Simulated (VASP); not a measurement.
# Li (Im-3m) in VASP: a series of runs, part 2 of 2

VASP 6.6.1. The steps go on from the part before.

## (3) Relaxation of volume and atoms at fixed shape, PBE

This run uses another cell than the first one, of 21.62 Å³/atom.

INCAR

```
ALGO     = Normal         # electronic algorithm
EDIFF    = 1E-7           # SCF threshold, eV
EDIFFG   = -0.02          # ionic threshold
ENCUT    = 600            # plane-wave cutoff, eV
GGA      = PE             # functional
IBRION   = 2              # ionic algorithm
ISIF     = 8              # what is computed and relaxed
ISMEAR   = -1             # smearing method
LASPH    = True           # aspherical terms in the spheres
LCHARG   = False          # write CHGCAR
LREAL    = False          # projectors in reciprocal space
LWAVE    = False          # write WAVECAR
NELM     = 80             # most SCF steps
NSW      = 80             # ionic steps
PREC     = Accurate       # precision mode
SIGMA    = 0.1            # smearing width, eV
```

KPOINTS

```
k-points
0
Gamma
  12 12 12
```

POSCAR

```
Li
1.0
    3.5100000000      0.0000000000      0.0000000000
    0.0000000000      3.5100000000      0.0000000000
    0.0000000000      0.0000000000      3.5100000000
Li
2
Direct
    0.0000000000      0.0000000000      0.0000000000
    0.5000000000      0.5000000000      0.5000000000
```

Potentials or basis: VASP PAW PBE potentials, release 64 (Li_sv).

Command:

```console
cat potpaw_PBE.64/Li_sv/POTCAR > POTCAR
mpirun -np 1 vasp_std > vasp.out
```

OUTCAR:

```text
EDIFF = 1E-7
   EDIFFG = -0.02
   ENCUT = 600
   GGA = PE
   IBRION = 2
   ISIF = 8
   ISMEAR = -1
   LASPH = True
   LREAL = False
   NELM = 80
   NSW = 80
   PREC = Accurate

 ion  position               nearest neighbor table
   1  0.000  0.000  0.000-
   2  0.500  0.500  0.500-

  LATTYP: Found a simple cubic cell.
 ALAT       =     3.5100000000

  Lattice vectors:

 A1 = (   3.5100000000,   0.0000000000,   0.0000000000)
 A2 = (   0.0000000000,   3.5100000000,   0.0000000000)
 A3 = (   0.0000000000,   0.0000000000,   3.5100000000)

Analysis of symmetry for initial positions (statically):
=====================================================================
 Subroutine PRICEL returns following result:

  LATTYP: Found a body centered cubic cell.
 ALAT       =     3.5100000000

  Lattice vectors:

[... 268 lines left out ...]
 cond. band min:       0.6668959812   @ k =   0.4167   0.1667   0.0833
 fundamental gap:      0.0554184571
 Fermi energy:         0.6469349455

 k-point     1 :       0.0000    0.0000    0.0000
  band No.  band energies     occupation
      1     -45.8747      2.00000
      2     -45.8418      2.00000
      3      -2.9281      2.00000
      4       6.1827      0.00000
      5       6.1827      0.00000
      6       6.1827      0.00000
      7       8.4405      0.00000
[... 221 lines left out ...]
 k-point    24 :       0.4167    0.3333    0.0000
  band No.  band energies     occupation
      1     -45.8578      2.00000
      2     -45.8535      2.00000
      3      -0.2784      1.99981
      4       1.0560      0.03291
      5       4.3488      0.00000
      6       5.8561      0.00000
      7       9.5476      0.00000

 [... further k-points ...]

------------------------ aborting loop because EDIFF is reached ----------------------------------------

  FORCE on cell =-STRESS in cart. coord.  units (eV):
  Direction    XX          YY          ZZ          XY          YZ          ZX
  --------------------------------------------------------------------------------------
  -------------------------------------------------------------------------------------
  Total       -0.0147828     -0.0147828     -0.0147828      0.0000000      0.0000000     -0.0000000
  in kB       -0.5876078     -0.5876078     -0.5876078      0.0000000      0.0000000     -0.0000000
  external PRESSURE =      -0.5876078 kB  Pullay stress =       0.0000000 kB
[... 17 lines left out ...]
  FREE ENERGIE OF THE ION-ELECTRON SYSTEM (eV)
  ---------------------------------------------------
  free  energy   TOTEN  =        -3.8258122170 eV

  energy  without entropy=       -3.7928741323  energy(sigma->0) =       -3.80934317

 reached required accuracy - stopping structural energy minimisation
```

Wall time 85 s (1 thread of Intel Xeon (Emerald Rapids), shared host); peak memory 0.16 GiB.

Results:

- Free energy: -3.8258 eV
- Relaxed volume: 20.15 Å³/atom
- Relaxed cell: a = 3.429 Å, b = 3.429 Å, c = 3.429 Å, α = 90.00°, β = 90.00°, γ = 90.00°
- Space group after relaxing (to 0.1 Å): Im-3m (No. 229)
- Energy gained by relaxing: 4.5 meV/atom
- Ionic steps: 3
- Pressure after relaxing: -0.1 GPa
- Band gap on the k mesh: zero (bands 3 and 4 overlap by 4.54 eV)

The path:
| step | energy change (eV) | largest force (eV/Å) | pressure (GPa) | volume (Å³) |
| --- | --- | --- | --- | --- |
| 1 | 0.0000 | 0.0000 | -0.89 | 43.24 |
| 2 | -0.0037 | 0.0000 | -0.70 | 42.50 |
| 3 | -0.0091 | 0.0000 | -0.06 | 40.31 |

Final structure:
```
Li
1.0
     3.42868    0.00000    0.00000
     0.00000    3.42868    0.00000
     0.00000    0.00000    3.42868
Li
2
Direct
  0.00000 0.00000 0.00000
  0.50000 0.50000 0.50000
```

Caveat: the cutoff is under 1.25 times the usual one of these potentials, so pressure, stress and relaxed cells hold a basis-set (Pulay) error.

## (4) Single point, PBE

INCAR

```
SYSTEM = Li
  PREC = Accurate
  ENCUT = 520
  EDIFF = 1E-6
  ISMEAR = -1
  SIGMA = 0.1
  LREAL = .False.
  LASPH = .True.
  NELM = 100
  ALGO = Normal
  ISIF = 2
  LWAVE = .False.
  LCHARG = .True.
  GGA = PE
  LELF = .True.
  LVHAR = .True.
  NBANDS = 10
```

KPOINTS

```
Automatic mesh
0
Gamma
  12 12 12
  0 0 0
```

POSCAR

```
Li
1.0
    3.4334656069      0.0000000000      0.0000000000
    0.0000000000      3.4334656069      0.0000000000
    0.0000000000      0.0000000000      3.4334656069
Li
2
Direct
    0.0000000000      0.0000000000      0.0000000000
    0.5000000000      0.5000000000      0.5000000000
```

Command:

```console
cat potpaw_PBE.64/Li_sv/POTCAR > POTCAR
mpirun -np 1 vasp_std > vasp.out
```

Run time: 24 s. Hardware: 1 thread of Oxide Virtual Turin-like, shared host; peak memory 0.13 GiB.

It converged, with:

* Free energy: -3.8234 eV
* Band gap on the k mesh: zero (bands 3 and 4 overlap by 4.53 eV)

Levels at points of the mesh, in eV from the Fermi level:
| k point | band 1 | band 2 | band 3 | band 4 | band 5 | band 6 |
| --- | --- | --- | --- | --- | --- | --- |
| (0.00, 0.00, 0.00) | -46.53 | -46.50 | -3.57 | 5.52 | 5.52 | 5.52 |
| (0.50, 0.00, 0.00) | -46.51 | -46.51 | -1.15 | -1.15 | 8.54 | 8.54 |
| (0.50, 0.50, 0.00) | -46.51 | -46.51 | 0.24 | 0.24 | 3.26 | 3.26 |
| (0.50, 0.50, 0.50) | -46.51 | -46.51 | 3.38 | 3.38 | 3.38 | 3.38 |

Caveat: the cutoff is under 1.25 times the usual one of these potentials, so pressure, stress and relaxed cells hold a basis-set (Pulay) error.

## (5) Relaxation of volume and atoms at fixed shape, PBE

This run uses another cell than the first one, of 21.62 Å³/atom.

INCAR

```
ALGO     = Normal         # electronic algorithm
EDIFF    = 1E-7           # SCF threshold, eV
EDIFFG   = -0.02          # ionic threshold
ENCUT    = 600            # plane-wave cutoff, eV
GGA      = PE             # functional
IBRION   = 2              # ionic algorithm
ISIF     = 8              # what is computed and relaxed
ISMEAR   = -1             # smearing method
LASPH    = True           # aspherical terms in the spheres
LCHARG   = False          # write CHGCAR
LREAL    = False          # projectors in reciprocal space
LWAVE    = False          # write WAVECAR
NELM     = 80             # most SCF steps
NSW      = 80             # ionic steps
PREC     = Accurate       # precision mode
SIGMA    = 0.1            # smearing width, eV
```

KPOINTS

```
k-points
0
Gamma
  12 12 12
```

POSCAR

```
Li
1.0
    3.5100000000      0.0000000000      0.0000000000
    0.0000000000      3.5100000000      0.0000000000
    0.0000000000      0.0000000000      3.5100000000
Li
2
Direct
    0.0000000000      0.0000000000      0.0000000000
    0.5000000000      0.5000000000      0.5000000000
```

Command:

```console
cat potpaw_PBE.64/Li_sv/POTCAR > POTCAR
mpirun -np 1 vasp_std > vasp.out
```

Run time: 48 s. Hardware: 1 thread of Oxide Virtual Turin-like, shared host; peak memory 0.13 GiB.

The run converged. Its results:

```yaml
Free_energy: -3.8258 eV
Relaxed_volume: 20.15 Å³/atom
Relaxed_cell: a = 3.429 Å, b = 3.429 Å, c = 3.429 Å, α = 90.00°, β = 90.00°, γ = 90.00°
Space_group_after_relaxing_to_0.1_Å: Im-3m (No. 229)
Energy_gained_by_relaxing: 4.5 meV/atom
Ionic_steps: 3
Pressure_after_relaxing: -0.1 GPa
Band_gap_on_the_k_mesh: zero (bands 3 and 4 overlap by 4.54 eV)
```

The path:
| step | energy change (eV) | largest force (eV/Å) | pressure (GPa) | volume (Å³) |
| --- | --- | --- | --- | --- |
| 1 | 0.0000 | 0.0000 | -0.89 | 43.24 |
| 2 | -0.0037 | 0.0000 | -0.70 | 42.50 |
| 3 | -0.0091 | 0.0000 | -0.06 | 40.31 |

Final structure:
```yaml
crystal:
  lattice:
    - [3.42868, 0.00000, 0.00000]
    - [0.00000, 3.42868, 0.00000]
    - [0.00000, 0.00000, 3.42868]
  atoms:
    - { symbol: Li, position: [0.00000, 0.00000, 0.00000] }
    - { symbol: Li, position: [0.50000, 0.50000, 0.50000] }
```

Levels at points of the mesh, in eV from the Fermi level:
```
           k point  band 1  band 2  band 3  band 4  band 5  band 6  band 7
(0.00, 0.00, 0.00)  -46.52  -46.49   -3.58    5.54    5.54    5.54    7.79
(0.50, 0.00, 0.00)  -46.50  -46.50   -1.16   -1.16    8.57    8.57    8.57
(0.50, 0.50, 0.00)  -46.50  -46.50    0.24    0.24    3.27    3.27   10.40
(0.50, 0.50, 0.50)  -46.50  -46.50    3.39    3.39    3.39    3.39    3.39
```

Caveat: the cutoff is under 1.25 times the usual one of these potentials, so pressure, stress and relaxed cells hold a basis-set (Pulay) error.

The gap in the log of VASP goes by the Fermi energy; the results here count the filled bands.